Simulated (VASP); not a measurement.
# Li (Im-3m) in VASP: single point with PBE

Aim: the single point of Li with PBE.

Program: VASP 6.6.1. These are calculated values, not measurements. Logs are shortened: lines on timing, memory, paths and dates and some standing lists are left out, and cuts for length are marked.

### 1 The cell of the first run

Symmetry: Im-3m, No. 229, cubic system. The conventional cell has a = 3.503 Å, b = 3.503 Å, c = 3.503 Å, α = 90.00°, β = 90.00°, γ = 90.00°. Within 4.0 Å of Li (site symmetry m-3m) lie 14 Li at 3.03 to 3.50 Å.

### 2 Single point, PBE (21.50 Å³/atom)

Input file INCAR:

```
PREC = Accurate ; ENCUT = 750
EDIFF = 1E-6 ; ISMEAR = 0
SIGMA = 0.05 ; LREAL = F
LASPH = T ; NELM = 120
ALGO = Normal ; ISIF = 2
LWAVE = F ; LCHARG = T
GGA = PE ; LELF = T
LVHAR = T ; NBANDS = 8
GGA_COMPAT = F
```

Input file KPOINTS:

```
Automatic mesh
0
Gamma
  8 8 8
```

Input file POSCAR:

```
Li
1.0
   -1.7517135652      1.7517135652      1.7517135652
    1.7517135652     -1.7517135652      1.7517135652
    1.7517135652      1.7517135652     -1.7517135652
Li
1
Direct
    0.0000000000      0.0000000000      0.0000000000
```

Potentials or basis: VASP PAW PBE potentials, release 64 (Li_sv).

The run is started by

```
$ cat potpaw_PBE.64/Li_sv/POTCAR > POTCAR
$ mpirun -np 1 vasp_std > vasp.out
```

OUTCAR:

```text
PREC = Accurate
   ENCUT = 750
   EDIFF = 1E-6
   ISMEAR = 0
   LREAL = F
   LASPH = T
   NELM = 120
   ISIF = 2
   GGA = PE

 ion  position               nearest neighbor table
   1  0.000  0.000  0.000-

  LATTYP: Found a body centered cubic cell.
 ALAT       =     3.5034271304

  Lattice vectors:

 A1 = (  -1.7517135652,   1.7517135652,   1.7517135652)
 A2 = (   1.7517135652,  -1.7517135652,   1.7517135652)
 A3 = (   1.7517135652,   1.7517135652,  -1.7517135652)

Analysis of symmetry for initial positions (statically):
=====================================================================
 Subroutine PRICEL returns:
 Original cell was already a primitive cell.

 Routine SETGRP: Setting up the symmetry group for a
 body centered cubic supercell.

 Subroutine GETGRP returns: Found 48 space group operations
 (whereof 48 operations were pure point group operations)
 out of a pool of 48 trial point group operations.

The static configuration has the point symmetry O_h .

Analysis of symmetry for dynamics (positions and initial velocities):
=====================================================================
 Subroutine PRICEL returns:
 Original cell was already a primitive cell.

 Routine SETGRP: Setting up the symmetry group for a
 body centered cubic supercell.

 Subroutine GETGRP returns: Found 48 space group operations
 (whereof 48 operations were pure point group operations)
 out of a pool of 48 trial point group operations.

The dynamic configuration has the point symmetry O_h .

 Subroutine INISYM returns: Found 48 space group operations
 (whereof 48 operations are pure point group operations),
 and found     1 'primitive' translations

----------------------------------------------------------------------------------------

                                     Primitive cell

  volume of cell :      21.5005

  direct lattice vectors                    reciprocal lattice vectors
    -1.751713565  1.751713565  1.751713565     0.000000000  0.285434794  0.285434794
     1.751713565 -1.751713565  1.751713565     0.285434794  0.000000000  0.285434794
     1.751713565  1.751713565 -1.751713565     0.285434794  0.285434794  0.000000000

  length of vectors
     3.034056895  3.034056895  3.034056895     0.403665756  0.403665756  0.403665756

  position of ions in fractional coordinates (direct lattice)
     0.000000000  0.000000000  0.000000000

[... 76 lines left out ...]
   LREAL  =      F    real-space projection
   EDIFFG = 0.1E-04   stopping-criterion for IOM
   NSW    =      0    number of steps for IOM
   IBRION =     -1    ionic relax: 0-MD 1-quasi-New 2-CG
   NFREE  =      0    steps in history (QN), initial steepest desc. (CG)
   ISIF   =      2    stress and relaxation
   ISYM   =      2    0-nonsym 1-usesym 2-fastsym
   POTIM  = 0.5000    time-step for ionic-motion
   TEBEG  =    0.0;   TEEND  =   0.0 temperature during run
   PSTRESS=    0.0 pullay stress
   NELECT =       3.0000    total number of electrons
   NUPDOWN=      -1.0000    fix difference up-down
   EMIN   =  10.00;   EMAX   =-10.00  energy-range for DOS
   EFERMI =   0.00;   METHOD = LEGACY
   ISMEAR =     0;   SIGMA  =   0.05  broadening in eV -4-tet -1-fermi 0-gaus
   EFERMI_NEDOS =   21; number of points for ismear=-14 and -15
   IALGO  =     38    algorithm
   IMIX   =      4    mixing-type and parameters
     AMIX     =   0.40;   BMIX     =  1.00
     AMIX_MAG =   1.60;   BMIX_MAG =  1.00
  volume/ion in A,a.u.               =      21.50       145.09
  Fermi-wavevector in a.u.,A,eV,Ry     =   0.849113  1.604591  9.809704  0.720993
  Thomas-Fermi vector in A             =   1.964883
   LORBIT       =      0    0 simple, 1 ext, 2 COOP (PROOUT), +10 PAW based schemes
   GGA     = PE    functional components
   LHFCALC =     F    Hartree Fock is set to
   AEXX    =    0.0000 exact exchange contribution
   IVDW    =     0    specifies the selected vdW correction
   LEPSILON=     F    determine dielectric tensor
   LRPA    =     F    only Hartree local field effects (RPA)
 non-spin polarized calculation
 Gauss-broadening in eV      SIGMA  =   0.05
  energy-cutoff  :      750.00
  volume of cell :       21.50
 maximum number of plane-waves:      1048
   NGX = 13   NGY = 13   NGZ = 13

 number of electron       2.9999999 magnetization

 Free energy of the ion-electron system (eV)
  ---------------------------------------------------
  ext. energy  EPLUGINS =         0.00000000
  ---------------------------------------------------
  free energy    TOTEN  =        -1.89030683 eV

  energy without entropy =       -1.88874251  energy(sigma->0) =       -1.88952467

 E-fermi :   0.5233     XC(G=0):  -6.9024

 val. band max:        0.4280486092   @ k =   0.2500   0.2500   0.0000
 cond. band min:       0.5602615047   @ k =   0.3750   0.1250   0.0000
 fundamental gap:      0.1322128954
 Fermi energy:         0.5232528955

 k-point     1 :       0.0000    0.0000    0.0000
  band No.  band energies     occupation
      1     -46.1593      2.00000
      2      -3.0277      2.00000
      3      14.4651      0.00000
      4      14.4651      0.00000
      5      14.4651      0.00000
      6      19.1170      0.00000
      7      19.1170      0.00000
      8      19.1170      0.00000
[... 243 lines left out ...]
 k-point    24 :      -0.3750    0.3750    0.2500
  band No.  band energies     occupation
      1     -46.1407      2.00000
      2       0.8027      0.00000
      3       6.1341      0.00000
      4       7.5951      0.00000
      5      10.8865      0.00000
      6      12.7481      0.00000
      7      17.0735      0.00000
      8      20.0917      0.00000

 [... further k-points ...]

------------------------ aborting loop because EDIFF is reached ----------------------------------------

  FORCE on cell =-STRESS in cart. coord.  units (eV):
  Direction    XX          YY          ZZ          XY          YZ          ZX
  --------------------------------------------------------------------------------------
  -------------------------------------------------------------------------------------
  Total       -0.1081933     -0.1081933     -0.1081933      0.0000000      0.0000000     -0.0000000
  in kB       -8.0623522     -8.0623522     -8.0623522      0.0000000      0.0000000     -0.0000000
  external PRESSURE =      -8.0623522 kB  Pullay stress =       0.0000000 kB

 VOLUME and BASIS-vectors are now :
 -----------------------------------------------------------------------------
  energy-cutoff  :      750.00
  volume of cell :       21.50
      direct lattice vectors                 reciprocal lattice vectors
    -1.751713565  1.751713565  1.751713565     0.000000000  0.285434794  0.285434794
     1.751713565 -1.751713565  1.751713565     0.285434794  0.000000000  0.285434794
     1.751713565  1.751713565 -1.751713565     0.285434794  0.285434794  0.000000000

 POSITION                                       TOTAL-FORCE (eV/Angst)
 -----------------------------------------------------------------------------------
      0.00000      0.00000      0.00000         0.000000      0.000000     -0.000000
 -----------------------------------------------------------------------------------
    total drift:                               -0.000000     -0.000000     -0.000000

  FREE ENERGIE OF THE ION-ELECTRON SYSTEM (eV)
  ---------------------------------------------------
  free  energy   TOTEN  =        -1.8903068318 eV

  energy  without entropy=       -1.8887425119  energy(sigma->0) =       -1.88952467
```

OSZICAR:

```text
N       E                     dE             d eps       ncg     rms          rms(c)
DAV:   1     0.645566085777E+00    0.64557E+00   -0.81823E+02   464   0.311E+02
DAV:   2    -0.183424916141E+01   -0.24798E+01   -0.24749E+01   632   0.391E+01
DAV:   3    -0.189097485538E+01   -0.56726E-01   -0.56725E-01   568   0.529E+00
DAV:   4    -0.189201191569E+01   -0.10371E-02   -0.10371E-02   704   0.572E-01
DAV:   5    -0.189201529423E+01   -0.33785E-05   -0.33785E-05   592   0.352E-02    0.267E-01
DAV:   6    -0.189093885080E+01    0.10764E-02   -0.26289E-04   792   0.700E-02    0.151E-01
DAV:   7    -0.189030597850E+01    0.63287E-03   -0.60580E-04   736   0.991E-02    0.253E-02
DAV:   8    -0.189030771853E+01   -0.17400E-05   -0.63068E-06   576   0.202E-02    0.883E-04
DAV:   9    -0.189030683183E+01    0.88670E-06   -0.12801E-07   416   0.337E-03
   1 F= -.18903068E+01 E0= -.18895247E+01  d E =-.156432E-02
```

stdout:

```text
POSCAR found type information on POSCAR Li
 POSCAR found :  1 types and       1 ions
 scaLAPACK will be used
 LDA part: xc-table for (Slater+PW92), standard interpolation
 POSCAR, INCAR and KPOINTS ok, starting setup
 FFT: planning ... GRIDC
 FFT: planning ... GRID_SOFT
 FFT: planning ... GRID
 WAVECAR not read
 entering main loop
```

Run time: 9.7 s. Hardware: 1 thread of Intel Xeon 8481C, shared host; peak memory 0.14 GiB.

Results:

```yaml
Free_energy: -1.8903 eV
Pressure: -0.8 GPa
Band_gap_on_the_k_mesh: zero (an odd number of electrons rules out a gap without spin polarisation)
```

The gap in the log of VASP goes by the Fermi energy; the results here count the filled bands.